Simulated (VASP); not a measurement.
Input of a VASP 6.6.1 run:

File INCAR:

```
ALGO = Normal
DIPOL = 0.5 0.5 0.292
EDIFF = 1E-6
ENCUT = 520
GGA = PE
GGA_COMPAT = F
IDIPOL = 3
ISIF = 2
ISMEAR = 0
ISPIN = 2
KPAR = 4
LASPH = T
LCHARG = F
LDIPOL = T
LORBIT = 11
LREAL = F
LWAVE = F
MAGMOM = 0 0 0 0 0 0 0 0 0 0 0 0 0 0 0 0 0 0 0 0 0 0 0 0 1 0
NBANDS = 52
NELM = 200
NELMDL = -8
PREC = Accurate
SIGMA = 0.1
```

The input KPOINTS:

```
k-points
0
Gamma
  6 4 1
```

POSCAR

```
Be24NO
1.0
    4.5254381411      0.0000000000      0.0000000000
    0.0000000000      7.1336190820      0.0000000000
    0.0000000000      0.0000000000     22.3685529248
Be N O
24 1 1
Direct
    0.0000000000      0.3750000000      0.1788224752
    0.0000000000      0.8750000000      0.1788224752
    0.5000000000      0.3750000000      0.1788224752
    0.5000000000      0.8750000000      0.1788224752
    0.2500000000      0.1250000000      0.2080237711
    0.2500000000      0.6250000000      0.2080237711
    0.7500000000      0.1250000000      0.2080237711
    0.7500000000      0.6250000000      0.2080237711
    0.2500000000      0.3750000000      0.2664263628
    0.2500000000      0.8750000000      0.2664263628
    0.7500000000      0.3750000000      0.2664263628
    0.7500000000      0.8750000000      0.2664263628
    0.0000000000      0.1250000000      0.2903069137
    0.0000000000      0.6250000000      0.2903069137
    0.5000000000      0.1250000000      0.2903069137
    0.5000000000      0.6250000000      0.2903069137
    0.0000000000      0.3750000000      0.3546814205
    0.0000000000      0.8750000000      0.3546814205
    0.5000000000      0.3750000000      0.3546814205
    0.5000000000      0.8750000000      0.3546814205
    0.2500000000      0.1250000000      0.3741213369
    0.2500000000      0.6250000000      0.3741213369
    0.7500000000      0.1250000000      0.3741213369
    0.7500000000      0.6250000000      0.3741213369
    0.7500000000      0.4583333333      0.4331327537
    0.8709652247      0.5792985580      0.4595090688
```

Potentials or basis: VASP PAW PBE potentials, release 64 (Be, N, O).

Launch:

```sh
$ cat potpaw_PBE.64/Be/POTCAR potpaw_PBE.64/N/POTCAR potpaw_PBE.64/O/POTCAR > POTCAR
$ mpirun -np 4 vasp_std > vasp.out
```

(1) Predict the largest force.

(2) Predict the net moment.

## Answers

(1) 6.017 eV/Å.

(2) 0.00 μB per cell.

Caveat: the standard files for N, O and F lose accuracy on very short bonds.

Time and hardware: the PBE single point behind this (26 atoms in its input) took 9.9 min (wall time) on 4 MPI ranks of Intel Xeon 6975P-C (Granite Rapids). The host was shared with other jobs, which can slow a run.
